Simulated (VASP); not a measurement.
KTaO3, 5 atoms in the cell. It takes space group Pm-3m (No. 221, cubic). The conventional cell has a = 4.024 Å, b = 4.024 Å, c = 4.024 Å, α = 90.00°, β = 90.00°, γ = 90.00°. Within 3.7 Å of K (site symmetry m-3m) lie 12 O at 2.85 Å and 8 Ta at 3.49 Å. Ta (site symmetry m-3m) has 6 O at 2.01 Å within 2.7 Å. Within 2.7 Å of O (site symmetry 4/mmm) lie 2 Ta at 2.01 Å. 

| Property | Result |
| --- | --- |
| Program | VASP 6.6.1 |
| Task | single point |
| Functional | PBE |
| Potentials or basis | VASP PAW PBE potentials, release 64 (K_sv, Ta_pv, O) |
| Cutoff | 600 eV |
| k mesh | 8 × 8 × 8 |
| Occupations | gaussian, width 0.02 eV |
| Spin | no spin polarisation |
| Dipole correction | no |
| Further INCAR settings | ALGO = Normal; EDIFF = 1e-06; NBANDS = 27 |

Potentials or basis: VASP PAW PBE potentials, release 64 (K_sv, Ta_pv, O).

Launch:

```console
$ cat potpaw_PBE.64/K_sv/POTCAR potpaw_PBE.64/Ta_pv/POTCAR potpaw_PBE.64/O/POTCAR > POTCAR
$ mpirun -np 1 vasp_std > vasp.out
```

Hardware: 1 thread of Intel Xeon 8481C, on a shared host.

**Question.** Estimate the wall time of this run.

**Answer.** Wall time 78 s on 1 thread of Intel Xeon 8481C (shared host), peak memory 0.22 GiB. Counts: scf iterations 14, k points 35.
